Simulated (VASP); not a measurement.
# Si62P (a cell with a defect) in VASP: single point with PBE+D3(BJ)

Aim: the single point of Si62P (a cell with a defect) with PBE+D3(BJ).

All numbers are computed with VASP 6.6.1; they aren't measurements. Logs are shortened: lines on timing, memory, paths and dates and some standing lists are left out, and cuts for length are marked.

**1. The cell of the first run**

The cell holds a defect, 63 atoms: a = 10.860 Å, b = 10.860 Å, c = 10.860 Å, α = 90.00°, β = 90.00°, γ = 90.00°.

**2. Single point, PBE+D3(BJ), collinear spin**

Input file INCAR:

```
SYSTEM = Si62P
  ALGO = Normal
  EDIFF = 1E-6
  ENCUT = 520
  GGA = PE
  ISIF = 2
  ISMEAR = 0
  ISPIN = 2
  IVDW = 12
  LASPH = .True.
  LCHARG = .True.
  LELF = .True.
  LORBIT = 11
  LREAL = Auto
  LVHAR = .True.
  LWAVE = .False.
  MAGMOM = 0 0 0 0 0 0 0 0 0 0 0 0 0 0 0 0 0 0 0 0 0 0 0 0 0 0 0 0 0 0 0 0 0 0 0 0 0 0 0 0 0 0 0 0 0 0 0 0 0 0 0 0 0 0 0 0 0 0 0 0 0 0 0.06
  NBANDS = 168
  NELECT = 251.0
  NELM = 150
  PREC = Accurate
  SIGMA = 0.02
```

Input file KPOINTS:

```
k-points
0
Gamma
  1 1 1
  0 0 0
```

Input file POSCAR:

```
Si62P
1.0
   10.8600000000      0.0000000000      0.0000000000
    0.0000000000     10.8600000000      0.0000000000
    0.0000000000      0.0000000000     10.8600000000
Si P
62 1
Direct
    0.4891402394     -0.0105668508      0.0019184162
    0.6196172192      0.1189305709      0.1251095764
    0.7465138122      0.2464323204     -0.0005650092
    0.8737974217      0.3744052486      0.1257697974
    0.7522570902      0.0000885820      0.2493991713
    0.8761835175      0.1267837937      0.3749255064
    0.0028924494     -0.0008617864      0.0004999079
    0.1256921731      0.1250566298      0.1263240331
    0.2507651013      0.2498815838      0.0011220994
    0.3758701657      0.3764767956      0.1243339779
    0.5000976059      0.5015256906      0.0002465930
    0.6252214549      0.6248984346      0.1263336096
    0.7490269797      0.7505367403      0.0005587477
    0.8776357274      0.8734491713      0.1236366483
    0.2478650092     -0.0011184162      0.2524616943
    0.3761827808      0.1256953959      0.3756191529
    0.4997050645      0.2497386740      0.2502762431
    0.6252966851      0.3740158379      0.3762966851
    0.7495858195      0.4992330571      0.2504721915
    0.8799195212      0.6247513812      0.3688465930
    0.5006515654      0.0008250460      0.5005872007
    0.6254661142      0.1250262431      0.6262709024
    0.7504800184      0.2497658379      0.5007300184
    0.8765821363      0.3761660221      0.6233212707
    0.7476698895     -0.0016127072      0.7521383057
    0.8749419890      0.1237778085      0.8735834254
    0.0024022099      0.5031503683      0.0009856354
    0.3637189687      0.8617777164      0.1307070902
    0.0012381215      0.2520335175      0.2493302026
    0.1268664825      0.3859738490      0.3638890424
    0.2541754144      0.5164766114      0.2370496317
    0.3777679558      0.6244035912      0.3781019337
    0.5018090239      0.7486465009      0.2535622468
    0.6274406998      0.8781883978      0.3759951197
   -0.0021824125      0.0003448435      0.5009326888
    0.1237161142      0.1294286372      0.6215183241
    0.2484988950      0.2564610497      0.4940361878
    0.3750613260      0.3740406077      0.6273313996
    0.5005907919      0.4973389503      0.5029219153
    0.6254604052      0.6244778085      0.6262449355
    0.7523957643      0.7493438306      0.4983279926
    0.8745087477      0.8758348066      0.6270608656
    0.2499536832      0.0018424494      0.7472181400
    0.3734945672      0.1226217311      0.8771207182
    0.4988549724      0.2477357274      0.7517932781
    0.6250361878      0.3746364641      0.8726834254
    0.7517208103      0.4995627993      0.7502046041
    0.8757193370      0.6261678637      0.8776052486
    0.0120029466      0.7488720074      0.2400987109
    0.1236091160      0.8741904236      0.3768146409
    0.0013384899      0.5009152855      0.4966659300
    0.1249501842      0.6242177716      0.6240099448
    0.2507029466      0.7499141805      0.5001055249
    0.3749048803      0.8753898711      0.6244159300
   -0.0013451197      0.2509739411      0.7502688766
    0.1246907919      0.3751159300      0.8781414365
    0.2472480663      0.5005734807      0.7520232044
    0.3713720074      0.6245814917      0.8775671271
    0.4961238490      0.7500560773      0.7520307551
    0.6216164825      0.8734460405      0.8771264273
    0.0015105893      0.7478816759      0.7507814917
    0.1240072744      0.8777392265      0.8702097606
    0.1745566298      0.6677432781      0.0985758748
```

Potentials or basis: VASP PAW PBE potentials, release 64 (Si, P).

Run with:

```
$ cat potpaw_PBE.64/Si/POTCAR potpaw_PBE.64/P/POTCAR > POTCAR
$ mpirun -np 1 vasp_gam > vasp.out
```

OUTCAR:

```text
SYSTEM = Si62P
   EDIFF = 1E-6
   ENCUT = 520
   GGA = PE
   ISIF = 2
   ISMEAR = 0
   ISPIN = 2
   IVDW = 12
   LASPH = .True.
   LORBIT = 11
   LREAL = Auto
   NELECT = 251.0
   NELM = 150
   PREC = Accurate
 IVDW          = 12

 ion  position               nearest neighbor table
   1  0.489  0.989  0.002-  60 2.34  44 2.35  28 2.39   2 2.40
   2  0.620  0.119  0.125-  17 2.36   5 2.36   3 2.38   1 2.40
   3  0.747  0.246  0.999-  46 2.36  26 2.36   2 2.38   4 2.39
   4  0.874  0.374  0.126-  29 2.34  19 2.34   3 2.39  27 2.40
   5  0.752  0.000  0.249-  34 2.34   2 2.36   6 2.36  14 2.37
   6  0.876  0.127  0.375-  35 2.35  23 2.35  29 2.36   5 2.36
[... 49 lines left out ...]
  56  0.125  0.375  0.878-  27 2.34  57 2.35   9 2.35  55 2.37
  57  0.247  0.501  0.752-  58 2.34  52 2.35  56 2.35  38 2.38
  58  0.371  0.625  0.878-  57 2.34  11 2.35  59 2.36
  59  0.496  0.750  0.752-  60 2.34  54 2.35  58 2.36  40 2.39
  60  0.622  0.873  0.877-  13 2.34   1 2.34  59 2.34  25 2.36
  61  0.002  0.748  0.751-  62 2.33  52 2.34  48 2.35  42 2.37
  62  0.124  0.878  0.870-  61 2.33   7 2.34  43 2.34
  63  0.175  0.668  0.099-  31 2.39  49 2.50  27 2.80  28 2.96

  LATTYP: Found a simple cubic cell.
 ALAT       =    10.8600000000

  Lattice vectors:

 A1 = (  10.8600000000,   0.0000000000,   0.0000000000)
 A2 = (   0.0000000000,  10.8600000000,   0.0000000000)
 A3 = (   0.0000000000,   0.0000000000,  10.8600000000)

Analysis of symmetry for initial positions (statically):
=====================================================================
 Subroutine PRICEL returns:
 Original cell was already a primitive cell.

 Routine SETGRP: Setting up the symmetry group for a
 simple cubic supercell.

 Subroutine GETGRP returns: Found  1 space group operations
 (whereof  1 operations were pure point group operations)
 out of a pool of 48 trial point group operations.

The static configuration has the point symmetry C_1 .

Analysis of symmetry for dynamics (positions and initial velocities):
=====================================================================
 Subroutine PRICEL returns:
 Original cell was already a primitive cell.

 Routine SETGRP: Setting up the symmetry group for a
 simple cubic supercell.

 Subroutine GETGRP returns: Found  1 space group operations
 (whereof  1 operations were pure point group operations)
 out of a pool of 48 trial point group operations.

The dynamic configuration has the point symmetry C_1 .

Analysis of structural, dynamic, and magnetic symmetry:
=====================================================================
 Subroutine PRICEL returns:
 Original cell was already a primitive cell.

 Routine SETGRP: Setting up the symmetry group for a
 simple cubic supercell.

 Subroutine GETGRP returns: Found  1 space group operations
 (whereof  1 operations were pure point group operations)
 out of a pool of 48 trial point group operations.

The overall configuration has the point symmetry C_1 .

 Subroutine INISYM returns: Found  1 space group operations
 (whereof  1 operations are pure point group operations),
 and found     1 'primitive' translations

----------------------------------------------------------------------------------------

                                     Primitive cell

  volume of cell :    1280.8241

  direct lattice vectors                    reciprocal lattice vectors
    10.860000000  0.000000000  0.000000000     0.092081031  0.000000000  0.000000000
     0.000000000 10.860000000  0.000000000     0.000000000  0.092081031  0.000000000
     0.000000000  0.000000000 10.860000000     0.000000000  0.000000000  0.092081031

  length of vectors
    10.860000000 10.860000000 10.860000000     0.092081031  0.092081031  0.092081031

  position of ions in fractional coordinates (direct lattice)
     0.489140239  0.989433149  0.001918416
     0.619617219  0.118930571  0.125109576
     0.746513812  0.246432320  0.999434991
[... 173 lines left out ...]
   NELM   =    150;   NELMIN=  2; NELMDL= -5     # of ELM steps
   EDIFF  = 0.1E-05   stopping-criterion for ELM
   LREAL  =      T    real-space projection
   EDIFFG = 0.1E-04   stopping-criterion for IOM
   NSW    =      0    number of steps for IOM
   IBRION =     -1    ionic relax: 0-MD 1-quasi-New 2-CG
   NFREE  =      0    steps in history (QN), initial steepest desc. (CG)
   ISIF   =      2    stress and relaxation
   ISYM   =      2    0-nonsym 1-usesym 2-fastsym
   POTIM  = 0.5000    time-step for ionic-motion
   TEBEG  =    0.0;   TEEND  =   0.0 temperature during run
   PSTRESS=    0.0 pullay stress
   NELECT =     251.0000    total number of electrons
   NUPDOWN=      -1.0000    fix difference up-down
   EMIN   =  10.00;   EMAX   =-10.00  energy-range for DOS
   EFERMI =   0.00;   METHOD = LEGACY
   ISMEAR =     0;   SIGMA  =   0.02  broadening in eV -4-tet -1-fermi 0-gaus
   EFERMI_NEDOS =   21; number of points for ismear=-14 and -15
   IALGO  =     38    algorithm
   IMIX   =      4    mixing-type and parameters
     AMIX     =   0.40;   BMIX     =  1.00
     AMIX_MAG =   1.60;   BMIX_MAG =  1.00
  volume/ion in A,a.u.               =      20.33       137.20
  Fermi-wavevector in a.u.,A,eV,Ry     =   0.950903  1.796946 12.302614  0.904217
  Thomas-Fermi vector in A             =   2.079323
   LORBIT       =     11    0 simple, 1 ext, 2 COOP (PROOUT), +10 PAW based schemes
   GGA     = PE    functional components
   LHFCALC =     F    Hartree Fock is set to
   AEXX    =    0.0000 exact exchange contribution
   IVDW    =    12    specifies the selected vdW correction
   LEPSILON=     F    determine dielectric tensor
   LRPA    =     F    only Hartree local field effects (RPA)
 spin polarized calculation
 Gauss-broadening in eV      SIGMA  =   0.02
  energy-cutoff  :      520.00
  volume of cell :     1280.82
 maximum number of plane-waves:     17229
 NGX is ok and might be reduce to    84

 number of electron     250.9999991 magnetization       0.9976219

 Free energy of the ion-electron system (eV)
  ---------------------------------------------------
  ext. energy  EPLUGINS =         0.00000000
  ---------------------------------------------------
  free energy    TOTEN  =      -344.03559951 eV

  energy without entropy =     -344.03547175  energy(sigma->0) =     -344.03553563

 E-fermi :   5.8519     XC(G=0):  -9.3134

 val. band max:        5.8096037070   @ k =   0.0000   0.0000   0.0000
 cond. band min:       5.8942766896   @ k =   0.0000   0.0000   0.0000
 fundamental gap:      0.0846729826
 Fermi energy:         5.8519401982

 spin component 1

 k-point     1 :       0.0000    0.0000    0.0000
  band No.  band energies     occupation
      1      -6.2302      1.00000
      2      -5.4363      1.00000
      3      -5.1502      1.00000
      4      -5.1389      1.00000
      5      -5.1227      1.00000
      6      -5.1205      1.00000
[... 129 lines left out ...]
    136       6.8714      0.00000
    137       6.9111      0.00000
 Fermi energy:         5.8519401982

 spin component 2

 k-point     1 :       0.0000    0.0000    0.0000
  band No.  band energies     occupation
      1      -6.2138      1.00000
      2      -5.4077      1.00000
      3      -5.1345      1.00000
      4      -5.1255      1.00000
      5      -5.1093      1.00000
      6      -5.1072      1.00000
[... 129 lines left out ...]
    136       6.8838      0.00000
    137       6.9230      0.00000
 [bands above 137 left out]

------------------------ aborting loop because EDIFF is reached ----------------------------------------

 Edisp (eV)  -19.84540

 E6    (eV) :   -11.6311

 E8    (eV) :    -8.2143

  FORCE on cell =-STRESS in cart. coord.  units (eV):
  Direction    XX          YY          ZZ          XY          YZ          ZX
  --------------------------------------------------------------------------------------
  -------------------------------------------------------------------------------------
  Total     -26.92366   -26.22056   -24.34638    -1.14857    -0.80059     0.81514
  in kB     -33.67869   -32.79919   -30.45479    -1.43674    -1.00145     1.01966
  external pressure =      -32.31 kB  Pullay stress =        0.00 kB

 VOLUME and BASIS-vectors are now :
 -----------------------------------------------------------------------------
  energy-cutoff  :      520.00
  volume of cell :     1280.82
      direct lattice vectors                 reciprocal lattice vectors
    10.860000000  0.000000000  0.000000000     0.092081031  0.000000000  0.000000000
     0.000000000 10.860000000  0.000000000     0.000000000  0.092081031  0.000000000
     0.000000000  0.000000000 10.860000000     0.000000000  0.000000000  0.092081031

 POSITION                                       TOTAL-FORCE (eV/Angst)
 -----------------------------------------------------------------------------------
      5.31206     10.74524      0.02083         0.103671      0.106016     -0.029793
      6.72904      1.29159      1.35869         0.068568      0.060147      0.013439
      8.10714      2.67625     10.85386         0.050968      0.062871     -0.005728
      9.48944      4.06604      1.36586         0.074947      0.065834      0.012576
      8.16951      0.00096      2.70848         0.012388     -0.017767     -0.026707
      9.51535      1.37687      4.07169        -0.007805     -0.013964      0.002714
[... 55 lines left out ...]
      1.34672      9.53225      9.45048         0.011860      0.053196     -0.058196
      1.89568      7.25169      1.07053        -1.143890     -0.711167      0.530025
 -----------------------------------------------------------------------------------
    total drift:                               -0.005691     -0.019567      0.021623

  FREE ENERGIE OF THE ION-ELECTRON SYSTEM (eV)
  ---------------------------------------------------
  free  energy   TOTEN  =      -363.8809946302 eV

  energy  without entropy=     -363.8808668673  energy(sigma->0) =     -363.88093075

 total charge

# of ion       s       p       d       tot
------------------------------------------
    1        0.741   0.925   0.000   1.667
    2        0.742   0.924   0.000   1.666
    3        0.747   0.920   0.000   1.668
    4        0.741   0.936   0.000   1.676
    5        0.739   0.944   0.000   1.684
    6        0.739   0.947   0.000   1.687
[... 55 lines left out ...]
   62        0.777   0.859   0.000   1.636
   63        1.119   1.264   0.000   2.383
--------------------------------------------------
tot         47.174  59.276   0.000 106.450

 magnetization (x)

# of ion       s       p       d       tot
------------------------------------------
    1        0.000   0.009   0.000   0.009
    2       -0.000   0.004   0.000   0.004
    3        0.001   0.004   0.000   0.005
    4        0.000   0.009   0.000   0.009
    5        0.000   0.005   0.000   0.005
    6        0.000   0.004   0.000   0.004
[... 55 lines left out ...]
   62        0.006   0.039   0.000   0.044
   63        0.023   0.020   0.000   0.043
--------------------------------------------------
tot          0.049   0.375   0.000   0.424
```

Wall time 26 min (1 thread of Intel Xeon 8259CL, shared host); peak memory 1.5 GiB.

Results:

- Free energy: -363.8810 eV
- Largest force: 1.447 eV/Å
- Net moment: 1.00 μB per cell
- Site moments: Si +0.01, +0.00, +0.03, +0.04 (each value once); P +0.04 μB
- Valence electrons inside the program's atomic spheres: Si 1.67, 1.68, 1.69, 1.62, 1.61, 1.64, 1.70, 1.63 (each value once); P 2.38
- Dispersion energy per atom: -0.315 eV

Forces on the atoms (eV/Å):
```
Si   0.104  0.106 -0.030
Si   0.069  0.060  0.013
Si   0.051  0.063 -0.006
Si   0.075  0.066  0.013
Si   0.012 -0.018 -0.027
Si  -0.008 -0.014  0.003
Si   0.010 -0.011  0.001
Si   0.000  0.011 -0.003
Si  -0.002  0.010 -0.012
Si  -0.033  0.023  0.000
Si  -0.033  0.044 -0.002
Si   0.024 -0.008 -0.002
Si   0.022  0.008  0.000
Si   0.037 -0.032  0.021
Si  -0.035 -0.006 -0.012
Si   0.025  0.003  0.000
Si  -0.007  0.019 -0.029
Si   0.003  0.002  0.000
Si   0.020  0.007  0.006
Si   0.048  0.012 -0.033
Si  -0.001  0.003 -0.008
Si   0.006  0.001  0.002
Si   0.000  0.005 -0.008
Si  -0.004 -0.001  0.000
Si   0.002  0.000 -0.011
Si   0.011 -0.007 -0.007
Si   0.245  0.204  0.083
Si   0.198  0.243 -0.074
Si  -0.012 -0.006  0.008
Si  -0.007 -0.064  0.062
Si  -0.086 -0.101  0.111
Si  -0.041 -0.019 -0.009
Si  -0.036 -0.033 -0.045
Si  -0.011  0.006 -0.012
Si   0.028  0.004 -0.007
Si   0.001 -0.002  0.014
Si  -0.012 -0.021  0.008
Si   0.022  0.001 -0.011
Si   0.004  0.032 -0.014
Si   0.041 -0.005 -0.017
Si   0.020 -0.008 -0.048
Si  -0.001  0.016 -0.013
Si   0.016  0.011 -0.016
Si  -0.002  0.019 -0.010
Si  -0.001  0.015 -0.013
Si  -0.012  0.016 -0.002
Si   0.005  0.018  0.002
Si   0.016 -0.006  0.000
Si   0.178 -0.075 -0.104
Si  -0.031 -0.008  0.009
Si  -0.005  0.010 -0.003
Si   0.009  0.002 -0.001
Si  -0.002  0.018 -0.006
Si   0.004 -0.006 -0.001
Si   0.019  0.013 -0.004
Si   0.000 -0.001 -0.017
Si   0.006  0.014 -0.002
Si   0.117  0.026 -0.147
Si   0.038 -0.003 -0.046
Si   0.026 -0.008 -0.009
Si  -0.001  0.010 -0.007
Si   0.012  0.053 -0.058
P   -1.144 -0.711  0.530
```

Caveat: the k points lie up to 0.58 Å⁻¹ apart; the cell carries a net charge on a neutralising background, which shifts energy and pressure; the cell is charged against a uniform background, so pressure and absolute levels hang on convention.
